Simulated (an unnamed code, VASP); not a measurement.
# Two plane-wave programs on SiO2

```
Si O
1.0
     4.34600   -2.50905    0.00010
     4.34600    2.50905    0.00010
     0.00012    0.00000    5.50735
Si O
3 6
Cartesian
  2.0698 -1.1943 0.9179
  4.3461 -0.1188 2.7538
  6.6223 -1.1943 4.5896
  3.5001 1.1015 4.0872
  5.3011 -0.7974 3.6561
  3.0738 -0.7974 2.2514
  1.6425 0.5217 0.4160
  4.8748 1.1015 1.8202
  6.7324 0.5217 5.4915
```

Change from the starting cell: all O atoms moved +0.375 Å, as atom 4 towards its neighbour atom 9 (O) at 2.633 Å.

Alike in both runs: task single point; functional PBE; k mesh 6 × 6 × 4; occupations gaussian, width 0.05 eV; no spin polarisation.

|  | VASP | unnamed code |
| --- | --- | --- |
| version | VASP 6.6.1 | unnamed code |
| potentials or method | VASP PAW PBE potentials, release 64 (Si, O) | scalar-relativistic, plane waves, PAW |
| plane-wave cutoff (eV) | 600 | 420 |
| valence electrons in the cell | 48 | 48 |

```tsv
	VASP	unnamed code	unnamed code less VASP
gap on the k mesh at the Fermi level (eV)	4.90	4.89	-0.010
least direct gap on the mesh (eV)	5.10	5.09	-0.013
pressure (GPa)	24.3	26.0	+1.75
traceless stress, the component that is largest in VASP (GPa)	20.64	22.35	+1.710
rms of the force components (eV/Å)	10.578	11.084	+0.5064
```

Atom by atom the forces differ by 0.534 eV/Å (rms over components). The functional is the same, so the differences come from potentials, cutoffs and numerics.

Run times:

|  | VASP | unnamed code |
| --- | --- | --- |
| wall time | not given | 12 s |
| run on | 1 core | 2 threads |
| processor | virtual AMD Turin | Arm Neoverse V2 |
| launch command | `mpirun -np 1 vasp_std > vasp.out` | `dft run input.yaml --threads 2 --pin off --max-ram 5120MiB --backend cpu --events-out ev --progress --plain --runs-dir out` |

Each run was timed once on a shared host, so it is rough. A run may also have computed things that aren't shown. The unnamed code was a development build. These times show the scale of the cost.
